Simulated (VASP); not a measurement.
Set up this calculation in VASP 6.6.1, as the native input.

* Task: single point
* Functional: PBE
* Potentials or basis: VASP PAW PBE potentials, release 64 (Ba_sv, Ti_sv, O)
* Cutoff: 520 eV
* k mesh: 8 × 8 × 8
* Occupations: gaussian, width 0.02 eV
* Spin: no spin polarisation
* Dipole correction: no
* Further INCAR settings: ALGO = Normal; EDIFF = 1e-07; NBANDS = 28

The structure of BaTiO3 lies in POSCAR:

```
BaTiO3
1.0
    3.9841000000      0.0000000000      0.0000000000
    0.0000000000      2.8370500000      2.8458000000
    0.0000000000     -2.8370500000      2.8458000000
Ba Ti O
1 1 3
Direct
    0.0000000000      0.0000000000      0.0000000000
    0.5000000000      0.5079000000      0.5079000000
    0.0000000000      0.4921000000      0.4921000000
    0.5000000000      0.5025100000      0.9937100000
    0.5000000000      0.9937100000      0.5025100000
```

The input as run:

INCAR

```
SYSTEM = BaTiO3
  ALGO = Normal
  EDIFF = 1E-7
  ENCUT = 520
  GGA = PE
  ISIF = 2
  ISMEAR = 0
  LASPH = .TRUE.
  LCHARG = .TRUE.
  LELF = .TRUE.
  LREAL = .FALSE.
  LVHAR = .TRUE.
  LWAVE = .FALSE.
  NBANDS = 28
  NELM = 100
  PREC = Accurate
  SIGMA = 0.02
```

KPOINTS

```
k-points
0
G
  8 8 8
  0 0 0
```

Potentials or basis: VASP PAW PBE potentials, release 64 (Ba_sv, Ti_sv, O).

Launch:

```console
$ cat potpaw_PBE.64/Ba_sv/POTCAR potpaw_PBE.64/Ti_sv/POTCAR potpaw_PBE.64/O/POTCAR > POTCAR
$ mpirun -np 1 vasp_std > vasp.out
```

It gave:

```json
{
 "Pressure": "3.7 GPa",
 "Largest force": "0.181 eV/Å",
 "Band gap on the k mesh": "1.79 eV (least direct gap 1.97 eV)"
}
```

Caveat: the cell stands under pressure; spin-orbit coupling is left out, which moves the levels of the heavy elements.

Wall time 100 s on 1 thread of Intel(R) Xeon(R) 6975P-C (Granite Rapids), on a shared host, peak memory 0.3 GiB.
